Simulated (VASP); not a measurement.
# SnO2 (P4_2/mnm) in VASP: a series of runs

SnO2 is run at these levels: PBEsol; tasks: single point, relaxation of cell and atoms.

All numbers are computed with VASP 6.6.1; they aren't measurements. Logs are shortened: lines on timing, memory, paths and dates and some standing lists are left out, and cuts for length are marked.

### 1 The cell of the first run

The structure is tetragonal, space group P4_2/mnm (No. 136). Conventional cell: a = 4.769 Å, b = 4.769 Å, c = 3.212 Å, α = 90.00°, β = 90.00°, γ = 90.00°. Within 2.7 Å of Sn (site symmetry mmm) lie 6 O at 2.07 Å. Within 2.7 Å of O (site symmetry m2m) lie 3 Sn at 2.07 Å and 1 O at 2.61 Å.

### 2 Single point, PBEsol

INCAR

```
SYSTEM = SnO2
PREC = Accurate
ENCUT = 520
EDIFF = 1E-6
ISMEAR = 0
SIGMA = 0.02
LREAL = .FALSE.
LASPH = .TRUE.
NELM = 100
ALGO = Normal
ISIF = 2
LWAVE = .FALSE.
LCHARG = .TRUE.
GGA = PS
LELF = .TRUE.
LVHAR = .TRUE.
NBANDS = 35
```

KPOINTS

```
regular mesh
0
G
  6 6 10
  0 0 0
```

POSCAR

```
SnO2
1.0
    4.7694759386      0.0000000000      0.0000000000
    0.0000000000      4.7694759386      0.0000000000
    0.0000000000      0.0000000000      3.2116561588
Sn O
2 4
Direct
    0.0000000000      0.0000000000      0.0000000000
    0.5000000000      0.5000000000      0.5000000000
    0.3062727091      0.3062727091      0.0000000000
    0.1937272909      0.8062727091      0.5000000000
    0.6937272909      0.6937272909      0.0000000000
    0.8062727091      0.1937272909      0.5000000000
```

Potentials or basis: VASP PAW PBE potentials, release 64 (Sn_d, O).

Command:

```console
$ cat potpaw_PBE.64/Sn_d/POTCAR potpaw_PBE.64/O/POTCAR > POTCAR
$ mpirun -np 1 vasp_std > vasp.out
```

OUTCAR:

```text
SYSTEM = SnO2
   PREC = Accurate
   ENCUT = 520
   EDIFF = 1E-6
   ISMEAR = 0
   LREAL = .FALSE.
   LASPH = .TRUE.
   NELM = 100
   ISIF = 2
   GGA = PS

 ion  position               nearest neighbor table
   1  0.000  0.000  0.000-   3 2.07   5 2.07   4 2.07   6 2.07   4 2.07   6 2.07   2 3.74   2 3.74
                             2 3.74   2 3.74   2 3.74   2 3.74   2 3.74   2 3.74
   2  0.500  0.500  0.500-   4 2.07   6 2.07   5 2.07   3 2.07   3 2.07   5 2.07   1 3.74   1 3.74
                             1 3.74   1 3.74   1 3.74   1 3.74   1 3.74   1 3.74
   3  0.306  0.306  0.000-   1 2.07   2 2.07   2 2.07
   4  0.194  0.806  0.500-   2 2.07   1 2.07   1 2.07
   5  0.694  0.694  0.000-   1 2.07   2 2.07   2 2.07
   6  0.806  0.194  0.500-   2 2.07   1 2.07   1 2.07

  LATTYP: Found a simple tetragonal cell.
 ALAT       =     4.7694759386
 C/A-ratio  =     0.6733771593

  Lattice vectors:

 A1 = (   4.7694759386,   0.0000000000,   0.0000000000)
 A2 = (   0.0000000000,   4.7694759386,   0.0000000000)
 A3 = (   0.0000000000,   0.0000000000,   3.2116561588)

Analysis of symmetry for initial positions (statically):
=====================================================================
 Subroutine PRICEL returns:
 Original cell was already a primitive cell.

 Routine SETGRP: Setting up the symmetry group for a
 simple tetragonal supercell.

 Subroutine GETGRP returns: Found 16 space group operations
 (whereof  8 operations were pure point group operations)
 out of a pool of 16 trial point group operations.

The static configuration has the point symmetry D_2h.
 The point group associated with its full space group is D_4h.

Analysis of symmetry for dynamics (positions and initial velocities):
=====================================================================
 Subroutine PRICEL returns:
 Original cell was already a primitive cell.

 Routine SETGRP: Setting up the symmetry group for a
 simple tetragonal supercell.

 Subroutine GETGRP returns: Found 16 space group operations
 (whereof  8 operations were pure point group operations)
 out of a pool of 16 trial point group operations.

The dynamic configuration has the point symmetry D_2h.
 The point group associated with its full space group is D_4h.

 Subroutine INISYM returns: Found 16 space group operations
 (whereof  8 operations are pure point group operations),
 and found     1 'primitive' translations

[... 104 lines left out ...]
   EDIFFG = 0.1E-04   stopping-criterion for IOM
   NSW    =      0    number of steps for IOM
   IBRION =     -1    ionic relax: 0-MD 1-quasi-New 2-CG
   NFREE  =      0    steps in history (QN), initial steepest desc. (CG)
   ISIF   =      2    stress and relaxation
   ISYM   =      2    0-nonsym 1-usesym 2-fastsym
   POTIM  = 0.5000    time-step for ionic-motion
   TEBEG  =    0.0;   TEEND  =   0.0 temperature during run
   PSTRESS=    0.0 pullay stress
   NELECT =      52.0000    total number of electrons
   NUPDOWN=      -1.0000    fix difference up-down
   EMIN   =  10.00;   EMAX   =-10.00  energy-range for DOS
   EFERMI =   0.00;   METHOD = LEGACY
   ISMEAR =     0;   SIGMA  =   0.02  broadening in eV -4-tet -1-fermi 0-gaus
   EFERMI_NEDOS =   21; number of points for ismear=-14 and -15
   IALGO  =     38    algorithm
   IMIX   =      4    mixing-type and parameters
     AMIX     =   0.40;   BMIX     =  1.00
     AMIX_MAG =   1.60;   BMIX_MAG =  1.00
  volume/ion in A,a.u.               =      12.18        82.17
  Fermi-wavevector in a.u.,A,eV,Ry     =   1.461681  2.762176 29.068987  2.136510
  Thomas-Fermi vector in A             =   2.577984
   LORBIT       =      0    0 simple, 1 ext, 2 COOP (PROOUT), +10 PAW based schemes
   GGA     = PS    functional components
   LHFCALC =     F    Hartree Fock is set to
   AEXX    =    0.0000 exact exchange contribution
   IVDW    =     0    specifies the selected vdW correction
   LEPSILON=     F    determine dielectric tensor
   LRPA    =     F    only Hartree local field effects (RPA)
 non-spin polarized calculation
 Gauss-broadening in eV      SIGMA  =   0.02
  energy-cutoff  :      520.00
  volume of cell :       73.06
 maximum number of plane-waves:      1994
 NGX is ok and might be reduce to    36
   NGX = 17   NGY = 17   NGZ = 11

 number of electron      52.0000008 magnetization

 Free energy of the ion-electron system (eV)
  ---------------------------------------------------
  ext. energy  EPLUGINS =         0.00000000
  ---------------------------------------------------
  free energy    TOTEN  =       -39.66990207 eV

  energy without entropy =      -39.66990207  energy(sigma->0) =      -39.66990207

 E-fermi :   5.9226     XC(G=0): -11.4254

 val. band max:        5.7766948969   @ k =   0.0000   0.0000   0.0000
 cond. band min:       6.6894007747   @ k =   0.0000   0.0000   0.0000
 fundamental gap:      0.9127058777
 Fermi energy:         5.9225796504

 k-point     1 :       0.0000    0.0000    0.0000
  band No.  band energies     occupation
      1     -15.2285      2.00000
      2     -14.4798      2.00000
      3     -14.2359      2.00000
      4     -14.2107      2.00000
      5     -14.2107      2.00000
      6     -14.1414      2.00000
[... 901 lines left out ...]
     34      17.9303      0.00000
     35      18.1207      0.00000

 [... further k-points ...]

------------------------ aborting loop because EDIFF is reached ----------------------------------------

  FORCE on cell =-STRESS in cart. coord.  units (eV):
  Direction    XX          YY          ZZ          XY          YZ          ZX
  --------------------------------------------------------------------------------------
  -------------------------------------------------------------------------------------
  Total        0.2242880      0.2242880      0.3884735      0.0000000      0.0000000      0.0000000
  in kB        4.9186546      4.9186546      8.5192540      0.0000000      0.0000000      0.0000000
  external PRESSURE =       6.1188544 kB  Pullay stress =       0.0000000 kB

 VOLUME and BASIS-vectors are now :
 -----------------------------------------------------------------------------
  energy-cutoff  :      520.00
  volume of cell :       73.06
      direct lattice vectors                 reciprocal lattice vectors
     4.769475939  0.000000000  0.000000000     0.209666641  0.000000000  0.000000000
     0.000000000  4.769475939  0.000000000     0.000000000  0.209666641  0.000000000
     0.000000000  0.000000000  3.211656159     0.000000000  0.000000000  0.311365834

 POSITION                                       TOTAL-FORCE (eV/Angst)
 -----------------------------------------------------------------------------------
      0.00000      0.00000      0.00000         0.000000      0.000000      0.000000
      2.38474      2.38474      1.60583         0.000000      0.000000      0.000000
      1.46076      1.46076      0.00000        -0.010874     -0.010874      0.000000
      0.92398      3.84550      1.60583         0.010874     -0.010874      0.000000
      3.30872      3.30872      0.00000         0.010874      0.010874     -0.000000
      3.84550      0.92398      1.60583        -0.010874      0.010874     -0.000000
 -----------------------------------------------------------------------------------
    total drift:                                0.000000      0.000000      0.000000

  FREE ENERGIE OF THE ION-ELECTRON SYSTEM (eV)
  ---------------------------------------------------
  free  energy   TOTEN  =       -39.6699020741 eV

  energy  without entropy=      -39.6699020741  energy(sigma->0) =      -39.66990207
```

OSZICAR:

```text
N       E                     dE             d eps       ncg     rms          rms(c)
DAV:   1     0.641778211585E+03    0.64178E+03   -0.25381E+04  4609   0.231E+03
DAV:   2     0.588141987983E+02   -0.58296E+03   -0.54940E+03  4520   0.616E+02
DAV:   3    -0.398777998850E+02   -0.98692E+02   -0.96946E+02  4615   0.210E+02
DAV:   4    -0.449965180932E+02   -0.51187E+01   -0.50828E+01  5285   0.518E+01
DAV:   5    -0.451307982536E+02   -0.13428E+00   -0.13407E+00  5401   0.882E+00    0.149E+01
DAV:   6    -0.396717351101E+02    0.54591E+01   -0.15020E+01  6630   0.616E+01    0.607E+00
DAV:   7    -0.397252870673E+02   -0.53552E-01   -0.17369E+00  4858   0.731E+00    0.314E+00
DAV:   8    -0.396793667743E+02    0.45920E-01   -0.17572E-01  6281   0.372E+00    0.685E-01
DAV:   9    -0.396693877192E+02    0.99791E-02   -0.29976E-02  6872   0.286E+00    0.119E-01
DAV:  10    -0.396698554742E+02   -0.46775E-03   -0.34858E-03  5462   0.489E-01    0.455E-02
DAV:  11    -0.396699013556E+02   -0.45881E-04   -0.12620E-04  6295   0.861E-02    0.193E-02
DAV:  12    -0.396699020741E+02   -0.71854E-06   -0.76105E-06  6007   0.226E-02
   1 F= -.39669902E+02 E0= -.39669902E+02  d E =-.244975E-27
```

Run time: 64 s. Hardware: 1 thread of Intel Xeon Platinum 8488C (Sapphire Rapids), shared host; peak memory 0.25 GiB.

Results:

```yaml
Free_energy: -39.6699 eV
Pressure: 0.6 GPa
Largest_force: 0.015 eV/Å
Band_gap_on_the_k_mesh: 0.91 eV, direct
```

Forces in eV/Å, atoms in the order of the input:
```
Sn   0.000  0.000  0.000
Sn   0.000  0.000  0.000
O   -0.011 -0.011  0.000
O    0.011 -0.011  0.000
O    0.011  0.011  0.000
O   -0.011  0.011  0.000
```

Stress tensor (GPa, compression positive):
```
0.49 0.00 0.00
0.00 0.49 0.00
0.00 0.00 0.85
```

Caveat: the PAW data sets were made with another functional, which shifts forces and pressure a little; spin-orbit coupling is left out, which moves the levels of the heavy elements.

### 3 Single point, PBEsol

INCAR

```
PREC = Accurate ; ENCUT = 520
EDIFF = 1E-7 ; ISMEAR = 0
SIGMA = 0.02 ; LREAL = False
LASPH = True ; NELM = 100
ALGO = Normal ; ISIF = 2
LWAVE = False ; LCHARG = True
GGA = PS ; LELF = True
LVHAR = True ; NBANDS = 35
```

KPOINTS

```
regular mesh
0
Gamma
  6 6 10
```

POSCAR is that of step 2.

Potentials or basis: VASP PAW PBE potentials, release 64 (Sn_d, O).

Command:

```console
$ cat potpaw_PBE.64/Sn_d/POTCAR potpaw_PBE.64/O/POTCAR > POTCAR
$ mpirun -np 1 vasp_std > vasp.out
```

Wall time 75 s (1 thread of Intel Xeon Platinum 8488C (Sapphire Rapids), shared host); peak memory 0.25 GiB.

It converged, with:

* Free energy: -39.6699 eV
* Pressure: 0.7 GPa
* Largest force: 0.015 eV/Å
* Band gap on the k mesh: 0.91 eV, direct

Forces on the atoms (eV/Å):
```
Sn   0.000  0.000  0.000
Sn   0.000  0.000  0.000
O   -0.011 -0.011  0.000
O    0.011 -0.011  0.000
O    0.011  0.011  0.000
O   -0.011  0.011  0.000
```

Stress tensor (GPa, compression positive):
```
0.54 0.00 0.00
0.00 0.54 0.00
0.00 0.00 0.89
```

Levels at points of the mesh, in eV from the valence-band top:
```csv
k point,band 23,band 24,band 25,band 26,band 27,band 28,band 29,band 30
"(0.00, 0.00, 0.00)",-1.27,-0.78,-0.78,0.00,0.91,5.85,6.04,6.04
"(0.50, 0.00, 0.00)",-1.22,-1.22,-0.63,-0.63,4.13,4.13,6.80,6.80
"(0.50, 0.50, 0.00)",-1.35,-1.35,-0.89,-0.89,4.53,4.53,7.23,7.23
"(0.00, 0.00, 0.50)",-1.64,-1.64,-1.25,-1.25,5.87,5.87,9.43,9.43
"(0.50, 0.00, 0.50)",-1.09,-1.09,-0.73,-0.73,6.14,6.14,7.73,7.73
"(0.50, 0.50, 0.50)",-0.96,-0.96,-0.82,-0.82,4.55,4.55,8.61,8.61
```

Caveat: the PAW data sets were made with another functional, which shifts forces and pressure a little; spin-orbit coupling is left out, which moves the levels of the heavy elements.

### 4 Relaxation of cell and atoms, PBEsol

This run uses another cell than the first one, of 11.92 Å³/atom, 0.979 times its volume.

INCAR

```
SYSTEM = SnO2
  PREC = Accurate
  ENCUT = 600
  EDIFF = 1E-6
  ISMEAR = 0
  SIGMA = 0.02
  LREAL = .False.
  LASPH = .True.
  NELM = 100
  ALGO = Normal
  ISIF = 3
  LWAVE = .False.
  LCHARG = .False.
  GGA = PS
  IBRION = 2
  NSW = 100
  EDIFFG = -0.005
```

KPOINTS

```
regular mesh
0
Gamma
  6 6 10
  0 0 0
```

POSCAR

```
SnO2
1.0
    4.8069719400      0.0000000000      0.0000000000
    0.0000000000      4.8069719400      0.0000000000
    0.0000000000      0.0000000000      3.0957142200
Sn O
2 4
Direct
    0.0000000000      0.0000000000      0.0000000000
    0.5000000000      0.5000000000      0.5000000000
    0.3049600000      0.3049600000      0.0000000000
    0.1950400000      0.8049600000      0.5000000000
    0.6950400000      0.6950400000      0.0000000000
    0.8049600000      0.1950400000      0.5000000000
```

Command:

```console
$ cat potpaw_PBE.64/Sn_d/POTCAR potpaw_PBE.64/O/POTCAR > POTCAR
$ mpirun -np 1 vasp_std > vasp.out
```

Run time: 6.2 min. Hardware: 1 thread of Intel Xeon Platinum 8488C (Sapphire Rapids), shared host; peak memory 0.29 GiB.

It converged, with:

```
Free energy                            : -39.6759 eV
Relaxed volume                         : 12.21 Å³/atom
Relaxed cell                           : a = 4.772 Å, b = 4.772 Å, c = 3.216 Å, α = 90.00°, β = 90.00°, γ = 90.00°
Space group after relaxing (to 0.05 Å) : P4_2/mnm (No. 136)
Energy gained by relaxing              : 18.7 meV/atom
Ionic steps                            : 5
Pressure after relaxing                : 0.0 GPa
Band gap on the k mesh                 : 0.88 eV, direct
```

Forces in eV/Å, atoms in the order of the input:
```
Sn   0.000  0.000  0.000
Sn   0.000  0.000  0.000
O    0.002  0.002  0.000
O   -0.002  0.002  0.000
O   -0.002 -0.002  0.000
O    0.002 -0.002  0.000
```

The path:
| step | energy change (eV) | largest force (eV/Å) | pressure (GPa) | volume (Å³) |
| --- | --- | --- | --- | --- |
| 1 | 0.0000 | 0.0795 | 6.74 | 71.53 |
| 2 | -0.0030 | 0.3768 | -8.57 | 76.80 |
| 3 | -0.0875 | 0.1967 | -1.68 | 74.10 |
| 4 | -0.1109 | 0.0479 | -0.42 | 73.44 |
| 5 | -0.1123 | 0.0029 | -0.02 | 73.24 |

Final structure:
```cif
data_structure
_symmetry_space_group_name_H-M 'P 1'
_symmetry_Int_Tables_number 1
_cell_length_a 4.7721
_cell_length_b 4.7721
_cell_length_c 3.2161
_cell_angle_alpha 90.000
_cell_angle_beta 90.000
_cell_angle_gamma 90.000
_cell_volume 73.24
loop_
_atom_site_label
_atom_site_type_symbol
_atom_site_fract_x
_atom_site_fract_y
_atom_site_fract_z
_atom_site_occupancy
Sn1 Sn 0.00000 0.00000 0.00000 1
Sn2 Sn 0.50000 0.50000 0.50000 1
O1 O 0.30622 0.30622 0.00000 1
O2 O 0.19378 0.80622 0.50000 1
O3 O 0.69378 0.69378 0.00000 1
O4 O 0.80622 0.19378 0.50000 1
```

Levels at points of the mesh, in eV from the valence-band top:
| k point | band 22 | band 23 | band 24 | band 25 | band 26 | band 27 | band 28 | band 29 | band 30 | band 31 |
| --- | --- | --- | --- | --- | --- | --- | --- | --- | --- | --- |
| (0.00, 0.00, 0.00) | -1.27 | -1.27 | -0.78 | -0.78 | 0.00 | 0.88 | 5.82 | 6.02 | 6.02 | 10.12 |
| (0.50, 0.00, 0.00) | -1.98 | -1.23 | -1.23 | -0.63 | -0.63 | 4.10 | 4.10 | 6.78 | 6.78 | 10.61 |
| (0.50, 0.50, 0.00) | -1.98 | -1.35 | -1.35 | -0.89 | -0.89 | 4.50 | 4.50 | 7.21 | 7.21 | 10.66 |
| (0.00, 0.00, 0.50) | -2.66 | -1.64 | -1.64 | -1.24 | -1.24 | 5.84 | 5.84 | 9.41 | 9.41 | 10.33 |
| (0.50, 0.00, 0.50) | -1.74 | -1.08 | -1.08 | -0.73 | -0.73 | 6.11 | 6.11 | 7.71 | 7.71 | 10.66 |
| (0.50, 0.50, 0.50) | -2.44 | -0.96 | -0.96 | -0.82 | -0.82 | 4.52 | 4.52 | 8.60 | 8.60 | 10.67 |

Caveat: the PAW data sets were made with another functional, which shifts forces and pressure a little; spin-orbit coupling is left out, which moves the levels of the heavy elements. As with any semilocal functional, this PBEsol gap is likely too small.
